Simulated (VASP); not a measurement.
CdRuC6N6, 14 atoms in the cell. Symmetry: Fm-3m, No. 225, cubic system. The conventional cell has a = 11.186 Å, b = 11.186 Å, c = 11.186 Å, α = 90.00°, β = 90.00°, γ = 90.00°. Cd (site symmetry m-3m) has 6 C at 2.43 Å within 3.2 Å. Within 2.6 Å of Ru (site symmetry m-3m) lie 6 N at 1.99 Å. Within 1.6 Å of C (site symmetry 4mm) lie 1 N at 1.17 Å. N (site symmetry 4mm) has 1 C at 1.17 Å within 1.6 Å. 

* Program: VASP 6.6.1
* Task: single point
* Functional: PBE
* Potentials or basis: VASP PAW PBE potentials, release 64 (Cd, Ru_pv, C, N)
* Cutoff: 520 eV
* k mesh: 6 × 6 × 6
* Occupations: gaussian, width 0.1 eV
* Spin: collinear spin, ferromagnetic start
* Starting moments: [0.0, 1.09, 0.0, 0.0, 0.0, 0.0, 0.0, 0.0, 0.0, 0.0, 0.0, 0.0, 0.0, 0.0] μB
* Dipole correction: no
* Further INCAR settings: ALGO = Normal; EDIFF = 1e-06; NBANDS = 57

Potentials or basis: VASP PAW PBE potentials, release 64 (Cd, Ru_pv, C, N).

Command:

```sh
$ cat potpaw_PBE.64/Cd/POTCAR potpaw_PBE.64/Ru_pv/POTCAR potpaw_PBE.64/C/POTCAR potpaw_PBE.64/N/POTCAR > POTCAR
$ mpirun -np 2 vasp_std > vasp.out
```

Hardware: 2 MPI ranks on AMD EPYC 9R45 96-Core Processor (Zen 5), with other jobs on the host.

**Question.** Estimate the wall time of this run.

**Answer.** Run time: 5 min on 2 MPI ranks on AMD EPYC 9R45 96-Core Processor (Zen 5) (shared host), peak memory 0.97 GiB a rank. Counts: scf iterations 19, k points 16.
